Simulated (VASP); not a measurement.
# Cs (Im-3m) in VASP: a series of runs

The runs below take Cs through single point, relaxation of cell and atoms, with PBEsol.

All numbers are computed with VASP 6.6.1; they aren't measurements. Logs are shortened: lines on timing, memory, paths and dates and some standing lists are left out, and cuts for length are marked.

### Step 1. The cell of the first run

It takes space group Im-3m (No. 229, cubic). Conventional cell: a = 5.181 Å, b = 5.181 Å, c = 5.181 Å, α = 90.00°, β = 90.00°, γ = 90.00°. Within 5.9 Å of Cs (site symmetry m-3m) lie 14 Cs at 4.49 to 5.18 Å.

### Step 2. Single point, PBEsol

INCAR

```
SYSTEM = Cs
PREC     = Accurate       ! precision mode
ENCUT    = 520            ! plane-wave cutoff, eV
EDIFF    = 1E-7           ! SCF threshold, eV
ISMEAR   = -1             ! smearing method
SIGMA    = 0.08           ! smearing width, eV
LREAL    = .FALSE.        ! projectors in reciprocal space
LASPH    = .TRUE.         ! aspherical terms in the spheres
NELM     = 100            ! most SCF steps
ALGO     = Normal         ! electronic algorithm
ISIF     = 2              ! what is computed and relaxed
LWAVE    = .FALSE.        ! write WAVECAR
LCHARG   = .FALSE.        ! write CHGCAR
GGA      = PS             ! functional
NBANDS   = 10             ! bands
```

KPOINTS

```
Automatic mesh
0
G
  11 11 11
  0 0 0
```

POSCAR

```
Cs
1.0
   -2.5906987181      2.5906987181      2.5906987181
    2.5906987181     -2.5906987181      2.5906987181
    2.5906987181      2.5906987181     -2.5906987181
Cs
1
Direct
    0.0000000000      0.0000000000      0.0000000000
```

Potentials or basis: VASP PAW PBE potentials, release 64 (Cs_sv).

Started as:

```console
$ cat potpaw_PBE.64/Cs_sv/POTCAR > POTCAR
$ mpirun -np 1 vasp_std > vasp.out
```

OUTCAR:

```text
SYSTEM = Cs
   PREC = Accurate
   ENCUT = 520
   EDIFF = 1E-7
   ISMEAR = -1
   LREAL = .FALSE.
   LASPH = .TRUE.
   NELM = 100
   ISIF = 2
   GGA = PS

 ion  position               nearest neighbor table
   1  0.000  0.000  0.000-

  LATTYP: Found a body centered cubic cell.
 ALAT       =     5.1813974362

  Lattice vectors:

 A1 = (  -2.5906987181,   2.5906987181,   2.5906987181)
 A2 = (   2.5906987181,  -2.5906987181,   2.5906987181)
 A3 = (   2.5906987181,   2.5906987181,  -2.5906987181)

Analysis of symmetry for initial positions (statically):
=====================================================================
 Subroutine PRICEL returns:
 Original cell was already a primitive cell.

 Routine SETGRP: Setting up the symmetry group for a
 body centered cubic supercell.

 Subroutine GETGRP returns: Found 48 space group operations
 (whereof 48 operations were pure point group operations)
 out of a pool of 48 trial point group operations.

The static configuration has the point symmetry O_h .

Analysis of symmetry for dynamics (positions and initial velocities):
=====================================================================
 Subroutine PRICEL returns:
 Original cell was already a primitive cell.

 Routine SETGRP: Setting up the symmetry group for a
 body centered cubic supercell.

 Subroutine GETGRP returns: Found 48 space group operations
 (whereof 48 operations were pure point group operations)
 out of a pool of 48 trial point group operations.

The dynamic configuration has the point symmetry O_h .

 Subroutine INISYM returns: Found 48 space group operations
 (whereof 48 operations are pure point group operations),
 and found     1 'primitive' translations

----------------------------------------------------------------------------------------

                                     Primitive cell

  volume of cell :      69.5522

  direct lattice vectors                    reciprocal lattice vectors
    -2.590698718  2.590698718  2.590698718     0.000000000  0.192998127  0.192998127
     2.590698718 -2.590698718  2.590698718     0.192998127  0.000000000  0.192998127
     2.590698718  2.590698718 -2.590698718     0.192998127  0.192998127  0.000000000

  length of vectors
     4.487221807  4.487221807  4.487221807     0.272940569  0.272940569  0.272940569

  position of ions in fractional coordinates (direct lattice)
     0.000000000  0.000000000  0.000000000

  ion indices of the primitive-cell ions
   primitive index   ion index
                 1           1

----------------------------------------------------------------------------------------

 KPOINTS: Automatic mesh

Automatic generation of k-mesh.
 Grid dimensions read from file:
 generate k-points for:   11   11   11

 Generating k-lattice:

  Cartesian coordinates                     Fractional coordinates (reciprocal lattice)
     0.000000000  0.017545284  0.017545284     0.090909091  0.000000000  0.000000000
     0.017545284  0.000000000  0.017545284     0.000000000  0.090909091  0.000000000
     0.017545284  0.017545284  0.000000000     0.000000000  0.000000000  0.090909091

  Length of vectors
     0.024812779  0.024812779  0.024812779

  Shift w.r.t. Gamma in fractional coordinates (k-lattice)
     0.000000000  0.000000000  0.000000000

 Subroutine IBZKPT returns following result:
 ===========================================

 Found     56 irreducible k-points:

 Following reciprocal coordinates:
            Coordinates               Weight
  0.000000  0.000000  0.000000      1.000000
  0.090909  0.000000  0.000000     12.000000
  0.181818  0.000000  0.000000     12.000000
  0.272727  0.000000  0.000000     12.000000
  0.363636  0.000000  0.000000     12.000000
  0.454545  0.000000  0.000000     12.000000
[... 16 lines left out ...]
  0.272727  0.181818  0.090909     48.000000
  0.363636  0.181818  0.090909     24.000000
 [... further k-points ...]
   k-points           NKPTS =     56   k-points in BZ     NKDIM =     56   number of bands    NBANDS=     10
   number of dos      NEDOS =    301   number of ions     NIONS =      1
   total plane-waves  NPLWV =  46656
   dimension x,y,z NGX =    36 NGY =   36 NGZ =   36
   dimension x,y,z NGXF=    72 NGYF=   72 NGZF=   72
   ions per type =               1
   NGX,Y,Z   is equivalent  to a cutoff of  13.34, 13.34, 13.34 a.u.
   NGXF,Y,Z  is equivalent  to a cutoff of  26.68, 26.68, 26.68 a.u.
 SYSTEM =  Cs
   PREC   = accura    normal or accurate (medium, high low for compatibility)
   ISTART =      0    job   : 0-new  1-cont  2-samecut
   ICHARG =      2    charge: 1-file 2-atom 10-const
   ISPIN  =      1    spin polarized calculation?
   LNONCOLLINEAR =      F non collinear calculations
   LSORBIT =      F    spin-orbit coupling
   LASPH  =      T    aspherical Exc in radial PAW
   ENCUT  =  520.0 eV  38.22 Ry    6.18 a.u.   8.34  8.34  8.34*2*pi/ulx,y,z
   NELM   =    100;   NELMIN=  2; NELMDL= -5     # of ELM steps
   EDIFF  = 0.1E-06   stopping-criterion for ELM
   LREAL  =      F    real-space projection
   EDIFFG = 0.1E-05   stopping-criterion for IOM
   NSW    =      0    number of steps for IOM
   IBRION =     -1    ionic relax: 0-MD 1-quasi-New 2-CG
   NFREE  =      0    steps in history (QN), initial steepest desc. (CG)
   ISIF   =      2    stress and relaxation
   ISYM   =      2    0-nonsym 1-usesym 2-fastsym
   POTIM  = 0.5000    time-step for ionic-motion
   TEBEG  =    0.0;   TEEND  =   0.0 temperature during run
   PSTRESS=    0.0 pullay stress
   NELECT =       9.0000    total number of electrons
   NUPDOWN=      -1.0000    fix difference up-down
   EMIN   =  10.00;   EMAX   =-10.00  energy-range for DOS
   EFERMI =   0.00;   METHOD = LEGACY
   ISMEAR =    -1;   SIGMA  =   0.08  broadening in eV -4-tet -1-fermi 0-gaus
   EFERMI_NEDOS =   21; number of points for ismear=-14 and -15
   IALGO  =     38    algorithm
   IMIX   =      4    mixing-type and parameters
     AMIX     =   0.40;   BMIX     =  1.00
     AMIX_MAG =   1.60;   BMIX_MAG =  1.00
  volume/ion in A,a.u.               =      69.55       469.36
  Fermi-wavevector in a.u.,A,eV,Ry     =   0.828041  1.564772  9.328871  0.685653
  Thomas-Fermi vector in A             =   1.940349
   LORBIT       =      0    0 simple, 1 ext, 2 COOP (PROOUT), +10 PAW based schemes
   GGA     = PS    functional components
   LHFCALC =     F    Hartree Fock is set to
   AEXX    =    0.0000 exact exchange contribution
   IVDW    =     0    specifies the selected vdW correction
   LEPSILON=     F    determine dielectric tensor
   LRPA    =     F    only Hartree local field effects (RPA)
 non-spin polarized calculation
  energy-cutoff  :      520.00
  volume of cell :       69.55
 maximum number of plane-waves:      1902
 NGX is ok and might be reduce to    36

 number of electron       8.9999998 magnetization

 Free energy of the ion-electron system (eV)
  ---------------------------------------------------
  ext. energy  EPLUGINS =         0.00000000
  ---------------------------------------------------
  free energy    TOTEN  =        -0.79247641 eV

  energy without entropy =       -0.76220910  energy(sigma->0) =       -0.77734276

 E-fermi :   1.9376     XC(G=0):  -6.9805

 val. band max:        1.9353155229   @ k =  -0.3636   0.3636   0.1818
 cond. band min:       1.9499530785   @ k =  -0.3636   0.4545   0.0909
 fundamental gap:      0.0146375555
 Fermi energy:         1.9376487008

 k-point     1 :       0.0000    0.0000    0.0000
  band No.  band energies     occupation
      1     -21.7490      2.00000
      2      -8.2539      2.00000
      3      -8.2539      2.00000
      4      -8.2539      2.00000
      5      -0.2021      2.00000
      6       4.7049      0.00000
      7       4.7049      0.00000
      8       4.7049      0.00000
      9       6.0500      0.00000
     10       6.0500      0.00000

 k-point     2 :       0.0909    0.0000    0.0000
  band No.  band energies     occupation
      1     -21.7440      2.00000
      2      -8.3135      2.00000
      3      -8.2707      2.00000
      4      -8.2546      2.00000
      5      -0.0392      2.00000
      6       4.5442      0.00000
      7       4.5875      0.00000
      8       4.8679      0.00000
      9       5.7871      0.00000
     10       6.0104      0.00000

 k-point     3 :       0.1818    0.0000    0.0000
  band No.  band energies     occupation
      1     -21.7306      2.00000
      2      -8.4666      2.00000
      3      -8.3151      2.00000
      4      -8.2566      2.00000
      5       0.4023      2.00000
      6       4.1476      0.00000
      7       4.1926      0.00000
      8       5.3475      0.00000
      9       5.7003      0.00000
     10       5.9724      0.00000

 k-point     4 :       0.2727    0.0000    0.0000
  band No.  band energies     occupation
      1     -21.7130      2.00000
      2      -8.6540      2.00000
      3      -8.3719      2.00000
      4      -8.2592      2.00000
      5       0.9800      1.99999
      6       3.6846      0.00000
      7       3.8344      0.00000
      8       5.9178      0.00000
      9       6.0513      0.00000
     10       6.1173      0.00000
[... 222 lines left out ...]
 k-point    22 :       0.1818    0.1818    0.0909
  band No.  band energies     occupation
      1     -21.6955      2.00000
      2      -8.7715      2.00000
      3      -8.4246      2.00000
      4      -8.3452      2.00000
      5       1.8329      1.57489
      6       3.2453      0.00000
      7       3.3810      0.00000
      8       6.2294      0.00000
      9       6.6059      0.00000
     10       7.3619      0.00000

 k-point    23 :       0.2727    0.1818    0.0909
  band No.  band energies     occupation
      1     -21.6860      2.00000
      2      -8.8022      2.00000
      3      -8.5123      2.00000
      4      -8.3626      2.00000
      5       2.2832      0.02626
      6       3.1759      0.00000
      7       3.3441      0.00000
      8       6.3945      0.00000
      9       6.7696      0.00000
     10       7.5488      0.00000

 k-point    24 :       0.3636    0.1818    0.0909
  band No.  band energies     occupation
      1     -21.6824      2.00000
      2      -8.8046      2.00000
      3      -8.5553      2.00000
      4      -8.3676      2.00000
      5       2.3862      0.00731
      6       3.1901      0.00000
      7       3.4502      0.00000
      8       6.3562      0.00000
      9       6.8796      0.00000
     10       7.4098      0.00000

 [... further k-points ...]

------------------------ aborting loop because EDIFF is reached ----------------------------------------

  FORCE on cell =-STRESS in cart. coord.  units (eV):
  Direction    XX          YY          ZZ          XY          YZ          ZX
  --------------------------------------------------------------------------------------
  -------------------------------------------------------------------------------------
  Total        0.7768484      0.7768484      0.7768484     -0.0000000     -0.0000000     -0.0000000
  in kB       17.8951830     17.8951830     17.8951830     -0.0000000     -0.0000000     -0.0000000
  external PRESSURE =      17.8951830 kB  Pullay stress =       0.0000000 kB

 VOLUME and BASIS-vectors are now :
 -----------------------------------------------------------------------------
  energy-cutoff  :      520.00
  volume of cell :       69.55
      direct lattice vectors                 reciprocal lattice vectors
    -2.590698718  2.590698718  2.590698718     0.000000000  0.192998127  0.192998127
     2.590698718 -2.590698718  2.590698718     0.192998127  0.000000000  0.192998127
     2.590698718  2.590698718 -2.590698718     0.192998127  0.192998127  0.000000000

 POSITION                                       TOTAL-FORCE (eV/Angst)
 -----------------------------------------------------------------------------------
      0.00000      0.00000      0.00000        -0.000000      0.000000     -0.000000
 -----------------------------------------------------------------------------------
    total drift:                               -0.000000      0.000000      0.000000

  FREE ENERGIE OF THE ION-ELECTRON SYSTEM (eV)
  ---------------------------------------------------
  free  energy   TOTEN  =        -0.7924764135 eV

  energy  without entropy=       -0.7622091016  energy(sigma->0) =       -0.77734276
```

It took 17 s on 1 thread of Intel Xeon 8481C, shared host; peak memory 0.21 GiB.

Results:

```yaml
Free_energy: -0.7925 eV
Pressure: 1.8 GPa
Band_gap_on_the_k_mesh: zero (an odd number of electrons rules out a gap without spin polarisation)
```

Levels at points of the mesh, in eV from the Fermi level:
| k point | band 1 | band 2 | band 3 | band 4 | band 5 | band 6 | band 7 | band 8 |
| --- | --- | --- | --- | --- | --- | --- | --- | --- |
| (0.00, 0.00, 0.00) | -23.69 | -10.19 | -10.19 | -10.19 | -2.14 | 2.77 | 2.77 | 2.77 |

Caveat: the PAW data sets were made with another functional, which shifts forces and pressure a little; spin-orbit coupling is left out, which moves the levels of the heavy elements.

(Continued in part 2 of 2.)
